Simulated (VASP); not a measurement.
Crystal: LiSi3N2.

```
Li Si N
1.0
     2.49624    1.44120    3.94941
    -2.49624    1.44120    3.94941
     0.00000   -2.88241    3.94941
Li Si N
1 3 2
Direct
  0.00000 0.00000 0.00000
  0.00000 0.50000 0.00000
  0.50000 0.00000 0.00000
  0.00000 0.00000 0.50000
  0.62569 0.62569 0.62569
  0.37431 0.37431 0.37431
```

The cell was generated, and may not be a known phase.

Base run:

```yaml
Program: VASP 6.6.1
Functional: PBE
Potentials_or_basis: VASP PAW PBE potentials, release 64 (Li_sv, Si, N)
Cutoff: 520 eV
k_mesh: 6 × 6 × 6
Occupations: gaussian, width 0.1 eV
Spin: no spin polarisation
```

Its results: largest force 0.348 eV/Å.

Question: The run is repeated on the same cell with these changes: spin from no spin polarisation to collinear spin, ferromagnetic start; further incar settings from ALGO = Normal; EDIFF = 1e-06; NBANDS = 22 to ALGO = Normal; EDIFF = 1e-07; NBANDS = 26. What comes out?

Answer: Net moment 1.31 μB per cell; site moments Li -0.01; Si -0.03; N +0.59 μB; largest force 0.636 eV/Å.

Caveats: an odd number of electrons without spin polarisation forces a metal (at least some runs); a magnetic or distorted state may lie lower (at least some runs); a moment this small can come from the mesh or the smearing (at least some runs).

Cost: of two timed runs behind this (PBE single point; inputs of 6 atoms), the shorter needed 2.5 min of wall time and the longer 5.3 min, on one MPI rank of virtual AMD Turin. Launch command: `mpirun -np 1 vasp_std > vasp.out`. The hosts were shared, so the times are rough.
